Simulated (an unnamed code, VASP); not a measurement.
One calculation of ReBPt, two programs

```
Re B Pt
1.0
     3.41395    0.00000    0.00000
     0.00000    3.41395    0.00000
     0.00000    0.00000    5.69473
Re B Pt
2 2 2
Cartesian
  0.0000 1.7070 2.0984
  1.7070 0.0000 3.5964
  0.0000 0.0000 0.0000
  1.7070 1.7070 0.0000
  0.0000 1.7070 4.2899
  1.7070 0.0000 1.4049
```

Change from the starting cell: species swapped into the NiPRh type (P4/nmm, No. 129).

Alike in both runs: task relaxation of cell and atoms; functional PBE; k mesh 6 × 6 × 4; occupations gaussian, width 0.1 eV; no spin polarisation.

```csv
,VASP,unnamed code
version,VASP 6.6.1,unnamed code
potentials or method,"VASP PAW PBE potentials, release 64 (Re, B, Pt), cutoff 600 eV","scalar-relativistic, plane waves, PAW"
valence electrons in the cell,40,72
```

The unnamed code gave:

```
gap on the k mesh at the Fermi level, each at its own relaxed structure (eV)  : none
relaxed volume (Å³/atom)                                                      : 13.18
relaxed length of the cell vector where the two differ most in proportion (Å) : 8.456
```

Question: Which values does VASP return?

Answer: gap on the k mesh at the Fermi level, each at its own relaxed structure (eV): none; relaxed volume (Å³/atom): 12.83; relaxed length of the cell vector where the two differ most in proportion (Å): 5.501.

A gap of «none» marks a metal or a gap that the smearing closes. One of these differences is far larger than is usual between the two programs; its cause wasn't traced. VASP's potentials hold 40 valence electrons a cell and the unnamed code's 72, so a difference there can come from the potentials and not from the codes.

Spin-orbit coupling is off throughout. Noted on VASP's run: the volume moved by over 15 %.

How long it took:

|  | VASP | unnamed code |
| --- | --- | --- |
| wall time | not given | 153 s |
| run on | 1 core | 1 thread |
| processor | Intel Xeon 6975P-C (Granite Rapids) | Arm Neoverse V1 |
| launch command | `mpirun -np 1 vasp_std > vasp.out` | `dft run input.yaml --threads 1 --pin off --max-ram 2560MiB --backend cpu --events-out ev --progress --plain --runs-dir out` |

Each run was timed once on a host shared with other jobs, which can slow it. The unnamed code's time covers its whole relaxation, of 28 steps. The unnamed code was a development build. These times show the scale of the cost.
